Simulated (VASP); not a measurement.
## CdTe: single point with PBE

CdTe, a slab with vacuum:

```
Cd Te
1.0
     4.69362    0.00000    0.00000
    -2.34681    4.06479    0.00000
     0.00000    0.00000   24.60000
Cd Te
1 1
Direct
  0.33333 0.66667 0.32508
  0.66667 0.33333 0.34159
```

```json
{
 "Program": "VASP 6.6.1",
 "Task": "single point",
 "Functional": "PBE",
 "Potentials or basis": "VASP PAW PBE potentials, release 64 (Cd, Te)",
 "Cutoff": "400 eV",
 "k mesh": "6 × 6 × 1",
 "Occupations": "fermi-dirac, width 0.02 eV",
 "Spin": "no spin polarisation"
}
```

| Quantity | Value |
| --- | --- |
| Largest force | 0.090 eV/Å |
| Band gap on the k mesh | 1.19 eV |

Forces on the atoms (eV/Å):
```
Cd   0.000  0.000 -0.090
Te   0.000  0.000  0.090
```

Levels at points of the mesh, in eV from the valence-band top:
```
           k point  band 6  band 7  band 8  band 9  band 10  band 11  band 12  band 13
(0.00, 0.00, 0.00)   -7.53   -1.19    0.00    0.00     1.19     4.35     5.30     5.38
(0.50, 0.00, 0.00)   -7.30   -3.68   -1.11   -0.23     2.67     3.65     6.42     6.85
```

Wall time 66 s on 1 thread of Intel Xeon 8481C, with other jobs on the host, peak memory 0.39 GiB.

Caveat: spin-orbit coupling is left out, which moves the levels of the heavy elements.
